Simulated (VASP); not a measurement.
# BaCdCl4 (I4mm) in VASP: single point with PBE

Aim: the single point of BaCdCl4 with PBE.

Program: VASP 6.6.1. These are calculated values, not measurements. Logs are shortened: lines on timing, memory, paths and dates and some standing lists are left out, and cuts for length are marked.

**1. The cell of the first run**

The structure is tetragonal, space group I4mm (No. 107). Conventional cell: a = 7.110 Å, b = 7.110 Å, c = 8.292 Å, α = 90.00°, β = 90.00°, γ = 90.00°. Within 4.0 Å of Ba (site symmetry 4mm) lie 8 Cl at 3.07 to 3.51 Å and 1 Cd at 3.45 Å. Cd (site symmetry 4mm) has 4 Cl at 2.57 Å and 1 Ba at 3.45 Å within 3.5 Å. Cl (site symmetry m) has 1 Cd at 2.57 Å and 2 Ba at 3.07 to 3.51 Å and 4 Cl at 3.40 to 3.71 Å within 3.8 Å.

The cell was generated, and may not be a known phase.

**2. Single point, PBE**

Contents of INCAR:

```
SYSTEM = BaCdCl4
PREC = Accurate
ENCUT = 500
EDIFF = 1E-6
ISMEAR = 0
SIGMA = 0.15
LREAL = .False.
LASPH = .True.
NELM = 120
ALGO = Normal
ISIF = 2
LWAVE = .False.
LCHARG = .False.
GGA = PE
NBANDS = 34
GGA_COMPAT = .False.
```

Contents of KPOINTS:

```
Automatic mesh
0
Gamma
  3 3 3
  0 0 0
```

Contents of POSCAR:

```
BaCdCl4
1.0
   -3.5550919824      3.5550919824      4.1461345728
    3.5550919824     -3.5550919824      4.1461345728
    3.5550919824      3.5550919824     -4.1461345728
Ba Cd Cl
1 1 4
Direct
    0.3035729194      0.3035729194      0.0000000000
    0.8874210184      0.8874210184      0.0000000000
    0.2352605562      0.2352605562      0.4788359714
    0.7564245849      0.7564245849      0.5211640286
    0.2352605562      0.7564245849      0.0000000000
    0.7564245849      0.2352605562      0.0000000000
```

Potentials or basis: VASP PAW PBE potentials, release 64 (Ba_sv, Cd, Cl).

The run is started by

```console
$ cat potpaw_PBE.64/Ba_sv/POTCAR potpaw_PBE.64/Cd/POTCAR potpaw_PBE.64/Cl/POTCAR > POTCAR
$ mpirun -np 1 vasp_std > vasp.out
```

OUTCAR:

```text
SYSTEM = BaCdCl4
   PREC = Accurate
   ENCUT = 500
   EDIFF = 1E-6
   ISMEAR = 0
   LREAL = .False.
   LASPH = .True.
   NELM = 120
   ISIF = 2
   GGA = PE

 ion  position               nearest neighbor table
   1  0.304  0.304  0.000-   3 3.07   4 3.07   6 3.07   5 3.07   2 3.45   5 3.51   6 3.51   4 3.51
                             3 3.51
   2  0.887  0.887  0.000-   5 2.57   6 2.57   3 2.57   4 2.57   1 3.45
   3  0.235  0.235  0.479-   2 2.57   1 3.07   1 3.51
   4  0.756  0.756  0.521-   2 2.57   1 3.07   1 3.51
   5  0.235  0.756  0.000-   2 2.57   1 3.07   1 3.51
   6  0.756  0.235  0.000-   2 2.57   1 3.07   1 3.51

  LATTYP: Found a body centered tetragonal cell.
 ALAT       =     7.1101839648
 C/A-ratio  =     1.1662524045

  Lattice vectors:

 A1 = (  -3.5550919824,   3.5550919824,   4.1461345728)
 A2 = (   3.5550919824,  -3.5550919824,   4.1461345728)
 A3 = (   3.5550919824,   3.5550919824,  -4.1461345728)

Analysis of symmetry for initial positions (statically):
=====================================================================
 Subroutine PRICEL returns:
 Original cell was already a primitive cell.

 Routine SETGRP: Setting up the symmetry group for a
 body centered tetragonal supercell.

 Subroutine GETGRP returns: Found  8 space group operations
 (whereof  8 operations were pure point group operations)
 out of a pool of 16 trial point group operations.

The static configuration has the point symmetry C_4v.

Analysis of symmetry for dynamics (positions and initial velocities):
=====================================================================
 Subroutine PRICEL returns:
 Original cell was already a primitive cell.

 Routine SETGRP: Setting up the symmetry group for a
 body centered tetragonal supercell.

 Subroutine GETGRP returns: Found  8 space group operations
 (whereof  8 operations were pure point group operations)
 out of a pool of 16 trial point group operations.

The dynamic configuration has the point symmetry C_4v.

 Subroutine INISYM returns: Found  8 space group operations
 (whereof  8 operations are pure point group operations),
 and found     1 'primitive' translations

----------------------------------------------------------------------------------------

                                     Primitive cell

  volume of cell :     209.6067

  direct lattice vectors                    reciprocal lattice vectors
    -3.555091982  3.555091982  4.146134573     0.000000000  0.140643337  0.120594253
     3.555091982 -3.555091982  4.146134573     0.140643337  0.000000000  0.120594253
     3.555091982  3.555091982 -4.146134573     0.140643337  0.140643337  0.000000000

  length of vectors
     6.516731535  6.516731535  6.516731535     0.185266084  0.185266084  0.198899715

  position of ions in fractional coordinates (direct lattice)
     0.303572919  0.303572919  0.000000000
     0.887421018  0.887421018  0.000000000
     0.235260556  0.235260556  0.478835971
     0.756424585  0.756424585  0.521164029
     0.235260556  0.756424585  0.000000000
     0.756424585  0.235260556  0.000000000

  ion indices of the primitive-cell ions
   primitive index   ion index
                 1           1
                 2           2
                 3           3
                 4           4
                 5           5
                 6           6

----------------------------------------------------------------------------------------

 KPOINTS: Automatic mesh

Automatic generation of k-mesh.
 Grid dimensions read from file:
 generate k-points for:    3    3    3

 Generating k-lattice:

  Cartesian coordinates                     Fractional coordinates (reciprocal lattice)
     0.000000000  0.046881112  0.040198084     0.333333333  0.000000000  0.000000000
     0.046881112  0.000000000  0.040198084     0.000000000  0.333333333  0.000000000
     0.046881112  0.046881112  0.000000000     0.000000000  0.000000000  0.333333333

  Length of vectors
     0.061755361  0.061755361  0.066299905

  Shift w.r.t. Gamma in fractional coordinates (k-lattice)
     0.000000000  0.000000000  0.000000000

 Subroutine IBZKPT returns following result:
 ===========================================

 Found      6 irreducible k-points:

 Following reciprocal coordinates:
            Coordinates               Weight
  0.000000  0.000000  0.000000      1.000000
  0.333333  0.000000 -0.000000      8.000000
  0.333333  0.333333 -0.000000      8.000000
 -0.333333  0.333333  0.000000      4.000000
 -0.333333  0.333333  0.333333      4.000000
 -0.333333 -0.333333  0.333333      2.000000
   k-points           NKPTS =      6   k-points in BZ     NKDIM =      6   number of bands    NBANDS=     34
   number of dos      NEDOS =    301   number of ions     NIONS =      6
   total plane-waves  NPLWV = 110592
   dimension x,y,z NGX =    48 NGY =   48 NGZ =   48
   dimension x,y,z NGXF=    96 NGYF=   96 NGZF=   96
   ions per type =               1   1   4
   NGX,Y,Z   is equivalent  to a cutoff of  12.25, 12.25, 12.25 a.u.
   NGXF,Y,Z  is equivalent  to a cutoff of  24.49, 24.49, 24.49 a.u.
 SYSTEM =  BaCdCl4
   PREC   = accura    normal or accurate (medium, high low for compatibility)
   ISTART =      0    job   : 0-new  1-cont  2-samecut
   ICHARG =      2    charge: 1-file 2-atom 10-const
   ISPIN  =      1    spin polarized calculation?
   LNONCOLLINEAR =      F non collinear calculations
   LSORBIT =      F    spin-orbit coupling
   LASPH  =      T    aspherical Exc in radial PAW
   ENCUT  =  500.0 eV  36.75 Ry    6.06 a.u.  11.88 11.88 11.88*2*pi/ulx,y,z
   NELM   =    120;   NELMIN=  2; NELMDL= -5     # of ELM steps
   EDIFF  = 0.1E-05   stopping-criterion for ELM
   LREAL  =      F    real-space projection
   EDIFFG = 0.1E-04   stopping-criterion for IOM
   NSW    =      0    number of steps for IOM
   IBRION =     -1    ionic relax: 0-MD 1-quasi-New 2-CG
   NFREE  =      0    steps in history (QN), initial steepest desc. (CG)
   ISIF   =      2    stress and relaxation
   ISYM   =      2    0-nonsym 1-usesym 2-fastsym
   POTIM  = 0.5000    time-step for ionic-motion
   TEBEG  =    0.0;   TEEND  =   0.0 temperature during run
   PSTRESS=    0.0 pullay stress
   NELECT =      50.0000    total number of electrons
   NUPDOWN=      -1.0000    fix difference up-down
   EMIN   =  10.00;   EMAX   =-10.00  energy-range for DOS
   EFERMI =   0.00;   METHOD = LEGACY
   ISMEAR =     0;   SIGMA  =   0.15  broadening in eV -4-tet -1-fermi 0-gaus
   EFERMI_NEDOS =   21; number of points for ismear=-14 and -15
   IALGO  =     38    algorithm
   IMIX   =      4    mixing-type and parameters
     AMIX     =   0.40;   BMIX     =  1.00
     AMIX_MAG =   1.60;   BMIX_MAG =  1.00
  volume/ion in A,a.u.               =      34.93       235.75
  Fermi-wavevector in a.u.,A,eV,Ry     =   1.015305  1.918648 14.025484  1.030844
  Thomas-Fermi vector in A             =   2.148583
   LORBIT       =      0    0 simple, 1 ext, 2 COOP (PROOUT), +10 PAW based schemes
   GGA     = PE    functional components
   LHFCALC =     F    Hartree Fock is set to
   AEXX    =    0.0000 exact exchange contribution
   IVDW    =     0    specifies the selected vdW correction
   LEPSILON=     F    determine dielectric tensor
   LRPA    =     F    only Hartree local field effects (RPA)
 non-spin polarized calculation
 Gauss-broadening in eV      SIGMA  =   0.15
  energy-cutoff  :      500.00
  volume of cell :      209.61
 maximum number of plane-waves:      5340
   NGX = 23   NGY = 23   NGZ = 23

 number of electron      49.9999995 magnetization

 Free energy of the ion-electron system (eV)
  ---------------------------------------------------
  ext. energy  EPLUGINS =         0.00000000
  ---------------------------------------------------
  free energy    TOTEN  =       -19.25604571 eV

  energy without entropy =      -19.25604571  energy(sigma->0) =      -19.25604571

 E-fermi :  -0.1523     XC(G=0):  -7.4323

 val. band max:       -0.8685767685   @ k =   0.0000   0.0000   0.0000
 cond. band min:       0.6349769326   @ k =   0.0000   0.0000   0.0000
 fundamental gap:      1.5035537010
 Fermi energy:        -0.1523441702

 k-point     1 :       0.0000    0.0000    0.0000
  band No.  band energies     occupation
      1     -27.1371      2.00000
      2     -14.4857      2.00000
      3     -14.1786      2.00000
      4     -14.1786      2.00000
      5     -13.9794      2.00000
      6     -12.4802      2.00000
[... 26 lines left out ...]
     33       7.1116      0.00000
     34       7.3530      0.00000

 k-point     2 :       0.3333    0.0000   -0.0000
  band No.  band energies     occupation
      1     -27.1365      2.00000
      2     -14.5183      2.00000
      3     -14.2597      2.00000
      4     -14.1679      2.00000
      5     -14.0490      2.00000
      6     -12.4033      2.00000
[... 26 lines left out ...]
     33       6.6282      0.00000
     34       7.1135      0.00000

 k-point     3 :       0.3333    0.3333   -0.0000
  band No.  band energies     occupation
      1     -27.1362      2.00000
      2     -14.4694      2.00000
      3     -14.3198      2.00000
      4     -14.2082      2.00000
      5     -14.0944      2.00000
      6     -12.3129      2.00000
[... 26 lines left out ...]
     33       6.1840      0.00000
     34       6.8728      0.00000

 k-point     4 :      -0.3333    0.3333    0.0000
  band No.  band energies     occupation
      1     -27.1365      2.00000
      2     -14.4521      2.00000
      3     -14.2360      2.00000
      4     -14.1857      2.00000
      5     -14.1441      2.00000
      6     -12.3320      2.00000
[... 26 lines left out ...]
     33       6.4036      0.00000
     34       6.8452      0.00000

 k-point     5 :      -0.3333    0.3333    0.3333
  band No.  band energies     occupation
      1     -27.1360      2.00000
      2     -14.5449      2.00000
      3     -14.3422      2.00000
      4     -14.2709      2.00000
      5     -13.9837      2.00000
      6     -12.2317      2.00000
[... 26 lines left out ...]
     33       6.1214      0.00000
     34       6.6918      0.00000

 k-point     6 :      -0.3333   -0.3333    0.3333
  band No.  band energies     occupation
      1     -27.1360      2.00000
      2     -14.5720      2.00000
      3     -14.3119      2.00000
      4     -14.3119      2.00000
      5     -13.9321      2.00000
      6     -12.2453      2.00000
[... 26 lines left out ...]
     33       6.1620      0.00000
     34       6.3024      0.00000

------------------------ aborting loop because EDIFF is reached ----------------------------------------

  FORCE on cell =-STRESS in cart. coord.  units (eV):
  Direction    XX          YY          ZZ          XY          YZ          ZX
  --------------------------------------------------------------------------------------
  -------------------------------------------------------------------------------------
  Total        0.4642901      0.4642901      0.1564706      0.0000000      0.0000000     -0.0000000
  in kB        3.5489099      3.5489099      1.1960198      0.0000000      0.0000000     -0.0000000
  external PRESSURE =       2.7646132 kB  Pullay stress =       0.0000000 kB

 VOLUME and BASIS-vectors are now :
 -----------------------------------------------------------------------------
  energy-cutoff  :      500.00
  volume of cell :      209.61
      direct lattice vectors                 reciprocal lattice vectors
    -3.555091982  3.555091982  4.146134573     0.000000000  0.140643337  0.120594253
     3.555091982 -3.555091982  4.146134573     0.140643337  0.000000000  0.120594253
     3.555091982  3.555091982 -4.146134573     0.140643337  0.140643337  0.000000000

 POSITION                                       TOTAL-FORCE (eV/Angst)
 -----------------------------------------------------------------------------------
      0.00000      0.00000      2.51731        -0.000000     -0.000000     -0.074354
      0.00000      0.00000      7.35873        -0.000000     -0.000000     -0.039794
      1.70231      1.70231     -0.03447        -0.019636     -0.019636      0.028537
      1.85279      1.85279      4.11166         0.019636      0.019636      0.028537
      1.85279     -1.85279      4.11166         0.019636     -0.019636      0.028537
     -1.85279      1.85279      4.11166        -0.019636      0.019636      0.028537
 -----------------------------------------------------------------------------------
    total drift:                               -0.000002     -0.000002      0.000086

  FREE ENERGIE OF THE ION-ELECTRON SYSTEM (eV)
  ---------------------------------------------------
  free  energy   TOTEN  =       -19.2560457150 eV

  energy  without entropy=      -19.2560457150  energy(sigma->0) =      -19.25604571
```

Wall time 78 s (1 thread of Intel Xeon (Emerald Rapids), shared host); peak memory 0.33 GiB.

Results:

```yaml
Free_energy: -19.2560 eV
Pressure: 0.3 GPa
Largest_force: 0.074 eV/Å
Band_gap_on_the_k_mesh: 1.50 eV
```

Forces in eV/Å, atoms in the order of the input:
```
Ba   0.000  0.000 -0.074
Cd   0.000  0.000 -0.040
Cl  -0.020 -0.020  0.029
Cl   0.020  0.020  0.029
Cl   0.020 -0.020  0.029
Cl  -0.020  0.020  0.029
```

Levels at points of the mesh, in eV from the valence-band top:
```
           k point  band 23  band 24  band 25  band 26  band 27  band 28
(0.00, 0.00, 0.00)    -0.59    -0.44     0.00     1.50     4.39     4.84
```

Caveat: spin-orbit coupling is left out, which moves the levels of the heavy elements.
